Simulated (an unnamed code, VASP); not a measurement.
# SnPbO2: VASP beside the unnamed code

```
Sn Pb O
1.0
     0.00443    3.91739    0.01147
    -0.06873    0.01518    5.28807
     7.86736    0.00886   -0.10386
Sn Pb O
2 2 4
Cartesian
  3.8779 0.0906 1.0084
  7.9042 0.0186 1.0176
  1.9300 1.9774 4.0474
  5.9005 1.9697 3.9347
  3.9053 1.8874 0.0719
  7.8601 2.0015 -0.0510
  1.8979 0.0616 0.0063
  5.9380 3.8197 -0.0499
```

Change from the starting cell: cell x2, atoms moved at random (sigma 0.05 Å) and cell strained at random (1.5 %), then relaxed without symmetry.

Alike in both runs: task relaxation of cell and atoms; functional PBE; k mesh 4 × 4 × 2; occupations gaussian, width 0.1 eV; no spin polarisation.

|  | VASP | unnamed code |
| --- | --- | --- |
| version | VASP 6.6.1 | unnamed code |
| potentials or method | VASP PAW PBE potentials, release 64 (Sn_d, Pb_d, O), cutoff 600 eV | scalar-relativistic, plane waves, PAW |
| valence electrons in the cell | 80 | 80 |

```csv
,VASP,unnamed code,unnamed code less VASP
"gap on the k mesh at the Fermi level, each at its own relaxed structure (eV)",1.08,1.09,+0.017
relaxed volume (Å³/atom),20.40,20.46,+0.050
relaxed cell length with the largest relative difference (Å),5.245,5.262,+0.0178
```

Neither program's run includes spin-orbit coupling.

Time and hardware:

|  | VASP | unnamed code |
| --- | --- | --- |
| wall time | not given | 119 s |
| run on | 1 core | 1 thread |
| processor | Intel Xeon 6975P-C (Granite Rapids) | Arm Neoverse V2 |
| launch command | `mpirun -np 1 vasp_std > vasp.out` | `dft run input.yaml --threads 1 --pin off --max-ram 2560MiB --backend cpu --events-out ev --progress --plain --runs-dir out` |

Each time is that of a single run on a shared host, so it is rough. The unnamed code's time covers its whole relaxation, of 6 steps. The unnamed code was a development build. These times show the scale of the cost.
